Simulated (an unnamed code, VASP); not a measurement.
**Two plane-wave programs on InP**

```
In P
1.0
     4.27800    0.00000    0.00000
    -2.13900    3.70486    0.00000
     0.00000    0.00000   28.00000
In P
1 1
Direct
  0.33333 0.66667 0.51275
  0.66667 0.33333 0.48725
```

Alike in both runs: task single point; functional LDA; k mesh 9 × 9 × 1; occupations gaussian, width 0.02 eV; no spin polarisation.

|  | VASP | unnamed code |
| --- | --- | --- |
| version | VASP 6.6.1 | unnamed code |
| potentials or method | VASP PAW LDA potentials, release 64 (In_d, P), cutoff 400 eV | scalar-relativistic, plane waves, PAW |
| valence electrons in the cell | 18 | 18 |

VASP gave:

- gap on the k mesh at the Fermi level (eV): 1.07
- least direct gap on the mesh (eV): 1.07
- rms of the force components (eV/Å): 0.455

Question: Which values does the unnamed code return?

Answer: gap on the k mesh at the Fermi level (eV): 1.05; least direct gap on the mesh (eV): 1.05; rms of the force components (eV/Å): 0.451.

LDA's correlation is that of Perdew and Zunger in VASP and of Perdew and Wang (1992) in the unnamed code. Atom by atom the forces differ by 0.005 eV/Å (rms over components).

How long it took:

- unnamed code: 7 s of wall time on 1 thread of an Arm Neoverse V2, started by `dft run input.yaml --threads 1 --pin off --max-ram 3072MiB --backend cpu --events-out ev --progress --plain --runs-dir out`.

Each run was timed once on a host shared with other jobs, which can slow it. A time includes anything else that the run computed. The unnamed code was a development build. These times show the scale of the cost.
